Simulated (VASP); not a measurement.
# MgGeSb2 (P1) in VASP: single point with r2SCAN

Aim: the single point of MgGeSb2 with r2SCAN.

All numbers are computed with VASP 6.6.1; they aren't measurements. Logs are shortened: lines on timing, memory, paths and dates and some standing lists are left out, and cuts for length are marked.

### 1 The cell of the first run

The typed cell holds 16 atoms: a = 8.808 Å, b = 8.808 Å, c = 6.498 Å, α = 90.00°, β = 90.00°, γ = 90.00°.

### 2 Single point, r2SCAN

Contents of POSCAR:

```
MgGeSb2
1.0
    8.8082160000      0.0000000000      0.0000000000
    0.0000000000      8.8082160000      0.0000000000
    0.0000000000      0.0000000000      6.4976870000
Mg Sb Ge
4 8 4
Direct
   -0.0017593801     -0.0102298808      0.0052929604
    0.0044585646      0.5028400757     -0.0117338678
    0.4962201199      0.0055713893      0.0016716718
    0.5084816267      0.5084691384      0.0082935666
    0.0070929232      0.2553121994      0.2603515682
    0.2459616113     -0.0060628622      0.7397133780
    0.0001735879      0.7418081028      0.2614325682
    0.2423879024      0.5036319500      0.7457661472
    0.4999109922      0.2413367247      0.2589652287
    0.7468335245      0.0057412307      0.7515492821
    0.4980455747      0.7494132751      0.2506271847
    0.7475131173      0.4887709384      0.7356436221
    0.2474771282      0.2561690131      0.5090639177
    0.2481375343      0.7465201807      0.5016832913
    0.7594808075      0.2477618623      0.4802376600
    0.7445982251      0.7611967054      0.4971799965
```

Contents of INCAR.step1:

```
PREC     = Accurate       # precision mode
ENCUT    = 520            # plane-wave cutoff, eV
ISMEAR   = -1             # smearing method
SIGMA    = 0.069          # smearing width, eV
LREAL    = Auto         
LASPH    = True           # aspherical terms in the spheres
NELM     = 80             # most SCF steps
NBANDS   = 66             # bands
GGA      = PE             # functional
ALGO     = Normal         # electronic algorithm
EDIFF    = 1E-4           # SCF threshold, eV
LWAVE    = True           # write WAVECAR
LCHARG   = False          # write CHGCAR
```

Contents of INCAR.step2:

```
PREC     = Accurate       # precision mode
ENCUT    = 520            # plane-wave cutoff, eV
EDIFF    = 1E-6           # SCF threshold, eV
ISMEAR   = -1             # smearing method
SIGMA    = 0.069          # smearing width, eV
LREAL    = Auto         
LASPH    = True           # aspherical terms in the spheres
NELM     = 80             # most SCF steps
ALGO     = Normal         # electronic algorithm
ISIF     = 2              # what is computed and relaxed
LWAVE    = False          # write WAVECAR
LCHARG   = True           # write CHGCAR
METAGGA  = R2SCAN         # meta-GGA
LMIXTAU  = True         
LELF     = True           # ELF
LVHAR    = True         
NBANDS   = 66             # bands
ISTART   = 1
```

Contents of KPOINTS:

```
regular mesh
0
Gamma
  2 2 2
```

Potentials or basis: VASP PAW PBE potentials, release 64 (Mg, Sb, Ge_d).

Launch:

```console
$ cat potpaw_PBE.64/Mg/POTCAR potpaw_PBE.64/Sb/POTCAR potpaw_PBE.64/Ge_d/POTCAR > POTCAR
$ cp INCAR.step1 INCAR
$ mpirun -np 1 vasp_std > vasp.out
$ cp INCAR.step2 INCAR
$ mpirun -np 1 vasp_std > vasp.out
```

OUTCAR:

```text
PREC = Accurate
   ENCUT = 520
   EDIFF = 1E-6
   ISMEAR = -1
   LREAL = Auto
   LASPH = True
   NELM = 80
   ISIF = 2
   METAGGA = R2SCAN
   ISTART = 1

 ion  position               nearest neighbor table
   1  0.998  0.990  0.005-   7 2.75  10 2.76   6 2.78   5 2.87
   2  0.004  0.503  0.988-   8 2.62   7 2.75  12 2.80   5 2.81
   3  0.496  0.006  0.002-   9 2.67  10 2.74  11 2.78   6 2.79
   4  0.508  0.508  0.008-  11 2.64  12 2.76   9 2.86   8 2.90
   5  0.007  0.255  0.260-  15 2.61  13 2.66   2 2.81   1 2.87
   6  0.246  0.994  0.740-  14 2.67  13 2.75   1 2.78   3 2.79
[... 8 lines left out ...]
  15  0.759  0.248  0.480-   5 2.61  12 2.70   9 2.70  10 2.77
  16  0.745  0.761  0.497-  11 2.70  10 2.72   7 2.73  12 2.86

  LATTYP: Found a simple tetragonal cell.
 ALAT       =     8.8082160000
 C/A-ratio  =     0.7376847934

  Lattice vectors:

 A1 = (   8.8082160000,   0.0000000000,   0.0000000000)
 A2 = (   0.0000000000,   8.8082160000,   0.0000000000)
 A3 = (   0.0000000000,   0.0000000000,   6.4976870000)

Analysis of symmetry for initial positions (statically):
=====================================================================
 Subroutine PRICEL returns:
 Original cell was already a primitive cell.

 Routine SETGRP: Setting up the symmetry group for a
 simple tetragonal supercell.

 Subroutine GETGRP returns: Found  1 space group operations
 (whereof  1 operations were pure point group operations)
 out of a pool of 16 trial point group operations.

The static configuration has the point symmetry C_1 .

Analysis of symmetry for dynamics (positions and initial velocities):
=====================================================================
 Subroutine PRICEL returns:
 Original cell was already a primitive cell.

 Routine SETGRP: Setting up the symmetry group for a
 simple tetragonal supercell.

 Subroutine GETGRP returns: Found  1 space group operations
 (whereof  1 operations were pure point group operations)
 out of a pool of 16 trial point group operations.

The dynamic configuration has the point symmetry C_1 .

 Subroutine INISYM returns: Found  1 space group operations
 (whereof  1 operations are pure point group operations),
 and found     1 'primitive' translations

----------------------------------------------------------------------------------------

                                     Primitive cell

  volume of cell :     504.1209

  direct lattice vectors                    reciprocal lattice vectors
     8.808216000  0.000000000  0.000000000     0.113530368  0.000000000  0.000000000
     0.000000000  8.808216000  0.000000000     0.000000000  0.113530368  0.000000000
     0.000000000  0.000000000  6.497687000     0.000000000  0.000000000  0.153900919

  length of vectors
     8.808216000  8.808216000  6.497687000     0.113530368  0.113530368  0.153900919

  position of ions in fractional coordinates (direct lattice)
     0.998240620  0.989770119  0.005292960
     0.004458565  0.502840076  0.988266132
     0.496220120  0.005571389  0.001671672
     0.508481627  0.508469138  0.008293567
     0.007092923  0.255312199  0.260351568
     0.245961611  0.993937138  0.739713378
[... 8 lines left out ...]
     0.759480807  0.247761862  0.480237660
     0.744598225  0.761196705  0.497179997

  ion indices of the primitive-cell ions
   primitive index   ion index
                 1           1
                 2           2
                 3           3
                 4           4
                 5           5
                 6           6
[... 8 lines left out ...]
                15          15
                16          16

----------------------------------------------------------------------------------------

 KPOINTS: regular mesh

Automatic generation of k-mesh.
 Grid dimensions read from file:
 generate k-points for:    2    2    2

 Generating k-lattice:

  Cartesian coordinates                     Fractional coordinates (reciprocal lattice)
     0.056765184  0.000000000  0.000000000     0.500000000  0.000000000  0.000000000
     0.000000000  0.056765184  0.000000000     0.000000000  0.500000000  0.000000000
     0.000000000  0.000000000  0.076950459     0.000000000  0.000000000  0.500000000

  Length of vectors
     0.056765184  0.056765184  0.076950459

  Shift w.r.t. Gamma in fractional coordinates (k-lattice)
     0.000000000  0.000000000  0.000000000

 Subroutine IBZKPT returns following result:
 ===========================================

 Found      8 irreducible k-points:

 Following reciprocal coordinates:
            Coordinates               Weight
  0.000000  0.000000  0.000000      1.000000
  0.500000  0.000000  0.000000      1.000000
  0.000000  0.500000  0.000000      1.000000
  0.500000  0.500000  0.000000      1.000000
  0.000000  0.000000  0.500000      1.000000
  0.500000  0.000000  0.500000      1.000000
  0.000000  0.500000  0.500000      1.000000
  0.500000  0.500000  0.500000      1.000000
   k-points           NKPTS =      8   k-points in BZ     NKDIM =      8   number of bands    NBANDS=     66
   number of dos      NEDOS =    301   number of ions     NIONS =     16
   total plane-waves  NPLWV = 235200
   dimension x,y,z NGX =    70 NGY =   70 NGZ =   48
   dimension x,y,z NGXF=   140 NGYF=  140 NGZF=   96
   ions per type =               4   8   4
   NGX,Y,Z   is equivalent  to a cutoff of  13.21, 13.21, 12.28 a.u.
   NGXF,Y,Z  is equivalent  to a cutoff of  26.42, 26.42, 24.56 a.u.
 SYSTEM =  unknown system
   PREC   = accura    normal or accurate (medium, high low for compatibility)
   ISTART =      1    job   : 0-new  1-cont  2-samecut
   ICHARG =      0    charge: 1-file 2-atom 10-const
   ISPIN  =      1    spin polarized calculation?
   LNONCOLLINEAR =      F non collinear calculations
   LSORBIT =      F    spin-orbit coupling
   LASPH  =      T    aspherical Exc in radial PAW
   ENCUT  =  520.0 eV  38.22 Ry    6.18 a.u.  16.38 16.38 12.08*2*pi/ulx,y,z
   NELM   =     80;   NELMIN=  2; NELMDL=  0     # of ELM steps
   EDIFF  = 0.1E-05   stopping-criterion for ELM
   LREAL  =      T    real-space projection
   EDIFFG = 0.1E-04   stopping-criterion for IOM
   NSW    =      0    number of steps for IOM
   IBRION =     -1    ionic relax: 0-MD 1-quasi-New 2-CG
   NFREE  =      0    steps in history (QN), initial steepest desc. (CG)
   ISIF   =      2    stress and relaxation
   ISYM   =      2    0-nonsym 1-usesym 2-fastsym
   POTIM  = 0.5000    time-step for ionic-motion
   TEBEG  =    0.0;   TEEND  =   0.0 temperature during run
   PSTRESS=    0.0 pullay stress
   NELECT =     104.0000    total number of electrons
   NUPDOWN=      -1.0000    fix difference up-down
   EMIN   =  10.00;   EMAX   =-10.00  energy-range for DOS
   EFERMI =   0.00;   METHOD = LEGACY
   ISMEAR =    -1;   SIGMA  =   0.07  broadening in eV -4-tet -1-fermi 0-gaus
   EFERMI_NEDOS =   21; number of points for ismear=-14 and -15
   IALGO  =     38    algorithm
   IMIX   =      4    mixing-type and parameters
     AMIX     =   0.40;   BMIX     =  1.00
     AMIX_MAG =   1.60;   BMIX_MAG =  1.00
  volume/ion in A,a.u.               =      31.51       212.62
  Fermi-wavevector in a.u.,A,eV,Ry     =   0.967329  1.827987 12.731327  0.935726
  Thomas-Fermi vector in A             =   2.097206
   LORBIT       =      0    0 simple, 1 ext, 2 COOP (PROOUT), +10 PAW based schemes
   METAGGA = R2SCAN    functional components
   LHFCALC =     F    Hartree Fock is set to
   AEXX    =    0.0000 exact exchange contribution
   IVDW    =     0    specifies the selected vdW correction
   LEPSILON=     F    determine dielectric tensor
   LRPA    =     F    only Hartree local field effects (RPA)
 non-spin polarized calculation
  energy-cutoff  :      520.00
  volume of cell :      504.12
 maximum number of plane-waves:     13648
 NGX is ok and might be reduce to    70
   NGX = 33   NGY = 33   NGZ = 25

 number of electron     104.0000006 magnetization

 Free energy of the ion-electron system (eV)
  ---------------------------------------------------
  ext. energy  EPLUGINS =         0.00000000
  ---------------------------------------------------
  free energy    TOTEN  =      -278.45602414 eV

  energy without entropy =     -278.37997199  energy(sigma->0) =     -278.41799806

 E-fermi :   3.6978     XC(G=0):  -8.9421

 val. band max:        3.6689459809   @ k =   0.0000   0.5000   0.0000
 cond. band min:       3.7171987732   @ k =   0.5000   0.0000   0.0000
 fundamental gap:      0.0482527923
 Fermi energy:         3.6977830364

 k-point     1 :       0.0000    0.0000    0.0000
  band No.  band energies     occupation
      1     -21.9090      2.00000
      2     -21.9085      2.00000
      3     -21.9019      2.00000
      4     -21.8937      2.00000
      5     -21.8848      2.00000
      6     -21.8832      2.00000
[... 56 lines left out ...]
     63       6.9780      0.00000
     64       7.2483      0.00000

 k-point     2 :       0.5000    0.0000    0.0000
  band No.  band energies     occupation
      1     -21.9090      2.00000
      2     -21.9085      2.00000
      3     -21.9018      2.00000
      4     -21.8937      2.00000
      5     -21.8847      2.00000
      6     -21.8832      2.00000
[... 56 lines left out ...]
     63       6.8889      0.00000
     64       7.0140      0.00000

 k-point     3 :       0.0000    0.5000    0.0000
  band No.  band energies     occupation
      1     -21.9090      2.00000
      2     -21.9085      2.00000
      3     -21.9018      2.00000
      4     -21.8937      2.00000
      5     -21.8848      2.00000
      6     -21.8832      2.00000
[... 324 lines left out ...]
     63       6.9703      0.00000
     64       7.0609      0.00000

 k-point     8 :       0.5000    0.5000    0.5000
  band No.  band energies     occupation
      1     -21.9090      2.00000
      2     -21.9085      2.00000
      3     -21.9018      2.00000
      4     -21.8936      2.00000
      5     -21.8847      2.00000
      6     -21.8832      2.00000
[... 56 lines left out ...]
     63       7.4263      0.00000
     64       7.5961      0.00000
 [bands above 64 left out]

------------------------ aborting loop because EDIFF is reached ----------------------------------------

  FORCE on cell =-STRESS in cart. coord.  units (eV):
  Direction    XX          YY          ZZ          XY          YZ          ZX
  --------------------------------------------------------------------------------------
  -------------------------------------------------------------------------------------
  Total        2.5024467      1.2991239      0.3591314     -0.0620323      2.2840736     -1.2455636
  in kB        7.9531784      4.1288247      1.1413775     -0.1971487      7.2591533     -3.9586017
  external PRESSURE =       4.4077935 kB  Pullay stress =       0.0000000 kB

 VOLUME and BASIS-vectors are now :
 -----------------------------------------------------------------------------
  energy-cutoff  :      520.00
  volume of cell :      504.12
      direct lattice vectors                 reciprocal lattice vectors
     8.808216000  0.000000000  0.000000000     0.113530368  0.000000000  0.000000000
     0.000000000  8.808216000  0.000000000     0.000000000  0.113530368  0.000000000
     0.000000000  0.000000000  6.497687000     0.000000000  0.000000000  0.153900919

 POSITION                                       TOTAL-FORCE (eV/Angst)
 -----------------------------------------------------------------------------------
      8.79272      8.71811      0.03439         0.114018      0.320105      0.054726
      0.03927      4.42912      6.42144        -0.785934     -0.157082      0.348783
      4.37081      0.04907      0.01086        -0.229905     -0.391063     -0.283245
      4.47882      4.47871      0.05389        -0.319499     -0.848837     -0.381930
      0.06248      2.24884      1.69168         0.219360     -0.326921     -0.517816
      2.16648      8.75481      4.80643         0.001082      0.302367     -0.071136
[... 8 lines left out ...]
      6.68967      2.18234      3.12043        -0.583509     -0.082324      0.735248
      6.55858      6.70478      3.23052         0.169624     -0.620443      0.363825
 -----------------------------------------------------------------------------------
    total drift:                               -0.002579     -0.006157      0.011347

  FREE ENERGIE OF THE ION-ELECTRON SYSTEM (eV)
  ---------------------------------------------------
  free  energy   TOTEN  =      -278.4560241352 eV

  energy  without entropy=     -278.3799719889  energy(sigma->0) =     -278.41799806
```

It took 10 min on 1 thread of Intel Xeon Platinum 8488C (Sapphire Rapids), shared host; peak memory 0.67 GiB.

Results:

| Quantity | Value |
| --- | --- |
| Free energy | -278.4560 eV |
| Pressure | 0.4 GPa |
| Largest force | 1.132 eV/Å |
| Band gap on the k mesh | zero (bands 52 and 53 overlap by 0.28 eV) |

Forces on the atoms (eV/Å):
```
Mg   0.114  0.320  0.055
Mg  -0.786 -0.157  0.349
Mg  -0.230 -0.391 -0.283
Mg  -0.319 -0.849 -0.382
Sb   0.219 -0.327 -0.518
Sb   0.001  0.302 -0.071
Sb  -0.215  0.199  0.290
Sb   1.116 -0.027 -0.189
Sb  -0.115  0.834  0.353
Sb   0.168  0.071 -0.673
Sb  -0.091  0.499  0.684
Sb   0.074  0.533 -0.407
Ge   0.349 -0.441 -0.030
Ge   0.130  0.136 -0.278
Ge  -0.584 -0.082  0.735
Ge   0.170 -0.620  0.364
```

Levels at points of the mesh, in eV from the Fermi level:
```
           k point  band 49  band 50  band 51  band 52  band 53  band 54  band 55  band 56
(0.00, 0.00, 0.00)    -0.50    -0.29    -0.23     0.04     0.09     0.31     0.88     0.94
(0.50, 0.00, 0.00)    -1.31    -1.27    -0.10     0.02     0.49     0.69     1.15     1.29
(0.00, 0.50, 0.00)    -1.35    -1.28    -0.06    -0.03     0.50     0.57     1.13     1.26
(0.50, 0.50, 0.00)    -1.21    -1.14    -1.09    -1.08     1.14     1.27     1.40     1.42
(0.00, 0.00, 0.50)    -0.65    -0.64    -0.41    -0.30    -0.25    -0.20     0.78     1.06
(0.50, 0.00, 0.50)    -1.32    -1.26    -0.50    -0.44     0.66     0.77     1.41     1.45
(0.00, 0.50, 0.50)    -1.31    -1.28    -0.45    -0.43     0.64     0.70     1.43     1.48
(0.50, 0.50, 0.50)    -1.04    -0.98    -0.95    -0.90     1.40     1.46     1.57     1.64
```

Caveat: the k points lie up to 0.48 Å⁻¹ apart; the atoms stand as in a frame of molecular dynamics; the PAW data sets were made with another functional, which shifts forces and pressure a little; spin-orbit coupling is left out, which moves the levels of the heavy elements.
